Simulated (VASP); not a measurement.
# Nb in VASP: single point with LDA

Aim: the single point of Nb with LDA.

Program: VASP 6.6.1. These are calculated values, not measurements. Logs are shortened: lines on timing, memory, paths and dates and some standing lists are left out, and cuts for length are marked.

### Step 1. The cell of the first run

The cell holds a slab with vacuum, 5 atoms: a = 3.248 Å, b = 3.248 Å, c = 22.496 Å, α = 90.00°, β = 90.00°, γ = 90.00°.

### Step 2. Single point, LDA

File INCAR:

```
SYSTEM = Nb
PREC = Accurate
ENCUT = 520
EDIFF = 1E-7
ISMEAR = -1
SIGMA = 0.05
LREAL = .False.
LASPH = .True.
NELM = 100
ALGO = Normal
ISIF = 2
LWAVE = .False.
LCHARG = .True.
GGA = CA
LELF = .True.
LVHAR = .True.
NBANDS = 40
```

File KPOINTS:

```
Automatic mesh
0
Gamma
  11 11 1
  0 0 0
```

File POSCAR:

```
Nb
1.0
    3.2478102620      0.0000000000      0.0000000000
    0.0000000000      3.2478102620      0.0000000000
    0.0000000000      0.0000000000     22.4956000000
Nb
5
Direct
    0.0000000000      0.0000000000      0.3644448694
    0.5000000000      0.5000000000      0.4263684827
    0.0000000000      0.0000000000      0.5000000126
    0.5000000000      0.5000000000      0.5736315161
    0.0000000000      0.0000000000      0.6355551192
```

Potentials or basis: VASP PAW LDA potentials, release 64 (Nb_sv).

The run is started by

```
> cat potpaw_LDA.64/Nb_sv/POTCAR > POTCAR
> mpirun -np 1 vasp_std > vasp.out
```

OUTCAR:

```text
SYSTEM = Nb
   PREC = Accurate
   ENCUT = 520
   EDIFF = 1E-7
   ISMEAR = -1
   LREAL = .False.
   LASPH = .True.
   NELM = 100
   ISIF = 2
   GGA = CA

 ion  position               nearest neighbor table
   1  0.000  0.000  0.364-   2 2.69   2 2.69   2 2.69   2 2.69
   2  0.500  0.500  0.426-   1 2.69   1 2.69   1 2.69   1 2.69   3 2.83   3 2.83   3 2.83   3 2.83

   3  0.000  0.000  0.500-   4 2.83   4 2.83   4 2.83   4 2.83   2 2.83   2 2.83   2 2.83   2 2.83

   4  0.500  0.500  0.574-   5 2.69   5 2.69   5 2.69   5 2.69   3 2.83   3 2.83   3 2.83   3 2.83

   5  0.000  0.000  0.636-   4 2.69   4 2.69   4 2.69   4 2.69

  LATTYP: Found a simple tetragonal cell.
 ALAT       =     3.2478102620
 C/A-ratio  =     6.9263898397

  Lattice vectors:

 A1 = (   3.2478102620,   0.0000000000,   0.0000000000)
 A2 = (   0.0000000000,   3.2478102620,   0.0000000000)
 A3 = (   0.0000000000,   0.0000000000,  22.4956000000)

Analysis of symmetry for initial positions (statically):
=====================================================================
 Subroutine PRICEL returns:
 Original cell was already a primitive cell.

 Routine SETGRP: Setting up the symmetry group for a
 simple tetragonal supercell.

 Subroutine GETGRP returns: Found 16 space group operations
 (whereof 16 operations were pure point group operations)
 out of a pool of 16 trial point group operations.

The static configuration has the point symmetry D_4h.

Analysis of symmetry for dynamics (positions and initial velocities):
=====================================================================
 Subroutine PRICEL returns:
 Original cell was already a primitive cell.

 Routine SETGRP: Setting up the symmetry group for a
 simple tetragonal supercell.

 Subroutine GETGRP returns: Found 16 space group operations
 (whereof 16 operations were pure point group operations)
 out of a pool of 16 trial point group operations.

The dynamic configuration has the point symmetry D_4h.

 Subroutine INISYM returns: Found 16 space group operations
 (whereof 16 operations are pure point group operations),
 and found     1 'primitive' translations

----------------------------------------------------------------------------------------

                                     Primitive cell

  volume of cell :     237.2897

  direct lattice vectors                    reciprocal lattice vectors
     3.247810262  0.000000000  0.000000000     0.307899760  0.000000000  0.000000000
     0.000000000  3.247810262  0.000000000     0.000000000  0.307899760  0.000000000
     0.000000000  0.000000000 22.495600000     0.000000000  0.000000000  0.044453138

  length of vectors
     3.247810262  3.247810262 22.495600000     0.307899760  0.307899760  0.044453138

  position of ions in fractional coordinates (direct lattice)
     0.000000000  0.000000000  0.364444869
     0.500000000  0.500000000  0.426368483
     0.000000000  0.000000000  0.500000013
     0.500000000  0.500000000  0.573631516
     0.000000000  0.000000000  0.635555119

  ion indices of the primitive-cell ions
   primitive index   ion index
                 1           1
                 2           2
                 3           3
                 4           4
                 5           5

----------------------------------------------------------------------------------------

 KPOINTS: Automatic mesh

Automatic generation of k-mesh.
 Grid dimensions read from file:
 generate k-points for:   11   11    1

 Generating k-lattice:

  Cartesian coordinates                     Fractional coordinates (reciprocal lattice)
     0.027990887  0.000000000  0.000000000     0.090909091  0.000000000  0.000000000
     0.000000000  0.027990887  0.000000000     0.000000000  0.090909091  0.000000000
     0.000000000  0.000000000  0.044453138     0.000000000  0.000000000  1.000000000

  Length of vectors
     0.027990887  0.027990887  0.044453138

  Shift w.r.t. Gamma in fractional coordinates (k-lattice)
     0.000000000  0.000000000  0.000000000

 Subroutine IBZKPT returns following result:
 ===========================================

 Found     21 irreducible k-points:

 Following reciprocal coordinates:
            Coordinates               Weight
  0.000000  0.000000  0.000000      1.000000
  0.090909  0.000000  0.000000      4.000000
  0.181818  0.000000  0.000000      4.000000
  0.272727  0.000000  0.000000      4.000000
  0.363636  0.000000  0.000000      4.000000
  0.454545  0.000000  0.000000      4.000000
[... 13 lines left out ...]
  0.454545  0.363636  0.000000      8.000000
  0.454545  0.454545  0.000000      4.000000
   k-points           NKPTS =     21   k-points in BZ     NKDIM =     21   number of bands    NBANDS=     40
   number of dos      NEDOS =    301   number of ions     NIONS =      5
   total plane-waves  NPLWV =  96768
   dimension x,y,z NGX =    24 NGY =   24 NGZ =  168
   dimension x,y,z NGXF=    48 NGYF=   48 NGZF=  336
   ions per type =               5
   NGX,Y,Z   is equivalent  to a cutoff of  12.28, 12.28, 12.42 a.u.
   NGXF,Y,Z  is equivalent  to a cutoff of  24.57, 24.57, 24.83 a.u.
 SYSTEM =  Nb
   PREC   = accura    normal or accurate (medium, high low for compatibility)
   ISTART =      0    job   : 0-new  1-cont  2-samecut
   ICHARG =      2    charge: 1-file 2-atom 10-const
   ISPIN  =      1    spin polarized calculation?
   LNONCOLLINEAR =      F non collinear calculations
   LSORBIT =      F    spin-orbit coupling
   LASPH  =      T    aspherical Exc in radial PAW
   ENCUT  =  520.0 eV  38.22 Ry    6.18 a.u.   6.04  6.04 41.83*2*pi/ulx,y,z
   NELM   =    100;   NELMIN=  2; NELMDL= -5     # of ELM steps
   EDIFF  = 0.1E-06   stopping-criterion for ELM
   LREAL  =      F    real-space projection
   EDIFFG = 0.1E-05   stopping-criterion for IOM
   NSW    =      0    number of steps for IOM
   IBRION =     -1    ionic relax: 0-MD 1-quasi-New 2-CG
   NFREE  =      0    steps in history (QN), initial steepest desc. (CG)
   ISIF   =      2    stress and relaxation
   ISYM   =      2    0-nonsym 1-usesym 2-fastsym
   POTIM  = 0.5000    time-step for ionic-motion
   TEBEG  =    0.0;   TEEND  =   0.0 temperature during run
   PSTRESS=    0.0 pullay stress
   NELECT =      65.0000    total number of electrons
   NUPDOWN=      -1.0000    fix difference up-down
   EMIN   =  10.00;   EMAX   =-10.00  energy-range for DOS
   EFERMI =   0.00;   METHOD = LEGACY
   ISMEAR =    -1;   SIGMA  =   0.05  broadening in eV -4-tet -1-fermi 0-gaus
   EFERMI_NEDOS =   21; number of points for ismear=-14 and -15
   IALGO  =     38    algorithm
   IMIX   =      4    mixing-type and parameters
     AMIX     =   0.40;   BMIX     =  1.00
     AMIX_MAG =   1.60;   BMIX_MAG =  1.00
  volume/ion in A,a.u.               =      47.46       320.26
  Fermi-wavevector in a.u.,A,eV,Ry     =   1.063211  2.009178 15.380279  1.130419
  Thomas-Fermi vector in A             =   2.198689
   LORBIT       =      0    0 simple, 1 ext, 2 COOP (PROOUT), +10 PAW based schemes
   GGA     = CA    functional components
   LHFCALC =     F    Hartree Fock is set to
   AEXX    =    0.0000 exact exchange contribution
   IVDW    =     0    specifies the selected vdW correction
   LEPSILON=     F    determine dielectric tensor
   LRPA    =     F    only Hartree local field effects (RPA)
 non-spin polarized calculation
  energy-cutoff  :      520.00
  volume of cell :      237.29
 maximum number of plane-waves:      6442
   NGX = 13   NGY = 13   NGZ = 83

 number of electron      64.9999994 magnetization

 Free energy of the ion-electron system (eV)
  ---------------------------------------------------
  ext. energy  EPLUGINS =         0.00000000
  ---------------------------------------------------
  free energy    TOTEN  =       -52.72801141 eV

  energy without entropy =      -52.69328088  energy(sigma->0) =      -52.71064615

 E-fermi :   1.9076     XC(G=0):  -5.6629

 val. band max:        1.8948320895   @ k =   0.4545   0.4545   0.0000
 cond. band min:       1.9121920713   @ k =   0.3636   0.1818   0.0000
 fundamental gap:      0.0173599818
 Fermi energy:         1.9075730123

 k-point     1 :       0.0000    0.0000    0.0000
  band No.  band energies     occupation
      1     -52.5364      2.00000
      2     -52.5267      2.00000
      3     -52.1176      2.00000
      4     -51.7480      2.00000
      5     -51.6863      2.00000
      6     -28.9044      2.00000
[... 32 lines left out ...]
     39       3.1532      0.00000
     40       4.1984      0.00000

 k-point     2 :       0.0909    0.0000    0.0000
  band No.  band energies     occupation
      1     -52.5293      2.00000
      2     -52.5204      2.00000
      3     -52.1128      2.00000
      4     -51.7506      2.00000
      5     -51.6929      2.00000
      6     -28.9450      2.00000
[... 32 lines left out ...]
     39       3.6385      0.00000
     40       3.6953      0.00000

 k-point     3 :       0.1818    0.0000    0.0000
  band No.  band energies     occupation
      1     -52.5099      2.00000
      2     -52.5032      2.00000
      3     -52.0989      2.00000
      4     -51.7580      2.00000
      5     -51.7118      2.00000
      6     -29.0721      2.00000
[... 32 lines left out ...]
     39       3.6353      0.00000
     40       4.1622      0.00000

 k-point     4 :       0.2727    0.0000    0.0000
  band No.  band energies     occupation
      1     -52.4840      2.00000
      2     -52.4799      2.00000
      3     -52.0777      2.00000
      4     -51.7683      2.00000
      5     -51.7401      2.00000
      6     -29.1920      2.00000
[... 32 lines left out ...]
     39       3.9108      0.00000
     40       4.0407      0.00000
[... 643 lines left out ...]
     39       4.1912      0.00000
     40       5.0803      0.00000

 k-point    20 :       0.4545    0.3636    0.0000
  band No.  band energies     occupation
      1     -52.4227      2.00000
      2     -52.4218      2.00000
      3     -52.0126      2.00000
      4     -51.7735      2.00000
      5     -51.7639      2.00000
      6     -29.2773      2.00000
[... 32 lines left out ...]
     39       4.3292      0.00000
     40       5.1349      0.00000

 k-point    21 :       0.4545    0.4545    0.0000
  band No.  band energies     occupation
      1     -52.4185      2.00000
      2     -52.4177      2.00000
      3     -52.0084      2.00000
      4     -51.7698      2.00000
      5     -51.7599      2.00000
      6     -29.3237      2.00000
[... 32 lines left out ...]
     39       4.9354      0.00000
     40       5.3041      0.00000

------------------------ aborting loop because EDIFF is reached ----------------------------------------

  FORCE on cell =-STRESS in cart. coord.  units (eV):
  Direction    XX          YY          ZZ          XY          YZ          ZX
  --------------------------------------------------------------------------------------
  -------------------------------------------------------------------------------------
  Total       -0.3844190     -0.3844190     -0.0712077      0.0000000     -0.0000000      0.0000000
  in kB       -2.5955929     -2.5955929     -0.4807936      0.0000000     -0.0000000      0.0000000
  external PRESSURE =      -1.8906598 kB  Pullay stress =       0.0000000 kB

 VOLUME and BASIS-vectors are now :
 -----------------------------------------------------------------------------
  energy-cutoff  :      520.00
  volume of cell :      237.29
      direct lattice vectors                 reciprocal lattice vectors
     3.247810262  0.000000000  0.000000000     0.307899760  0.000000000  0.000000000
     0.000000000  3.247810262  0.000000000     0.000000000  0.307899760  0.000000000
     0.000000000  0.000000000 22.495600000     0.000000000  0.000000000  0.044453138

 POSITION                                       TOTAL-FORCE (eV/Angst)
 -----------------------------------------------------------------------------------
      0.00000      0.00000      8.19841         0.000000      0.000000     -0.003368
      1.62391      1.62391      9.59141        -0.000000     -0.000000      0.006226
      0.00000      0.00000     11.24780         0.000000      0.000000      0.000000
      1.62391      1.62391     12.90419         0.000000      0.000000     -0.006226
      0.00000      0.00000     14.29719        -0.000000      0.000000      0.003368
 -----------------------------------------------------------------------------------
    total drift:                                0.000000      0.000000     -0.000011

  FREE ENERGIE OF THE ION-ELECTRON SYSTEM (eV)
  ---------------------------------------------------
  free  energy   TOTEN  =       -52.7280114112 eV

  energy  without entropy=      -52.6932808791  energy(sigma->0) =      -52.71064615
```

It took 3.6 min on 1 thread of Intel Xeon Platinum 8488C (Sapphire Rapids), shared host; peak memory 0.32 GiB.

What came out:

```
Free energy            : -52.7280 eV
Largest force          : 0.006 eV/Å
Band gap on the k mesh : zero (an odd number of electrons rules out a gap without spin polarisation)
```

Forces on the atoms (eV/Å):
```
Nb   0.000  0.000 -0.003
Nb   0.000  0.000  0.006
Nb   0.000  0.000  0.000
Nb   0.000  0.000 -0.006
Nb   0.000  0.000  0.003
```

Caveat: there is no dipole correction, which matters where the two faces differ.
